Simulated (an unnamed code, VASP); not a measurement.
# Al2SbP in VASP and in the unnamed code

```
P Al Sb
1.0
     4.15452    0.00000    0.00000
     0.00000    4.15452    0.00000
     0.00000    0.00000    5.89037
P Al Sb
1 2 1
Direct
  0.00000 0.00000 0.00000
  0.00000 0.50000 0.77759
  0.50000 0.00000 0.22241
  0.50000 0.50000 0.50000
```

Alike in both runs: task single point; functional r2SCAN; k mesh 6 × 6 × 4; no spin polarisation.

|  | VASP | unnamed code |
| --- | --- | --- |
| version | VASP 6.6.1 | unnamed code |
| potentials or method | VASP PAW PBE potentials, release 64 (P, Al, Sb) | plane waves, PAW |
| plane-wave cutoff (eV) | 520 | 500 |
| occupations | gaussian, width 0.01 eV | fixed |
| valence electrons in the cell | 16 | 26 |

VASP gave:

* gap on the k mesh at the Fermi level (eV): 0.96
* pressure (GPa): -1.9
* rms of the force components (eV/Å): 0.002

Estimate the unnamed code's values.

gap on the k mesh at the Fermi level (eV): 0.98; pressure (GPa): -2.0; rms of the force components (eV/Å): 0.017.

VASP's potentials were made for PBE, not for r2SCAN. VASP's potentials hold 16 valence electrons a cell and the unnamed code's 26, so a difference there can come from the potentials and not from the codes.

Spin-orbit coupling is off throughout.

Run times:

|  | VASP | unnamed code |
| --- | --- | --- |
| wall time | not given | 6.4 s |
| run on | 1 core | 2 threads |
| processor | Intel Xeon Platinum 8259CL (Skylake/Cascade Lake) | Arm Neoverse V2 |
| launch command | `mpirun -np 1 vasp_std > vasp.out` | `dft run input.yaml --threads 2 --pin off --max-ram 2764MiB --backend cpu --events-out ev --progress --plain --runs-dir out` |

Each run was timed once on a host shared with other jobs, which can slow it. A run may also have computed things that aren't shown. The unnamed code was a development build.
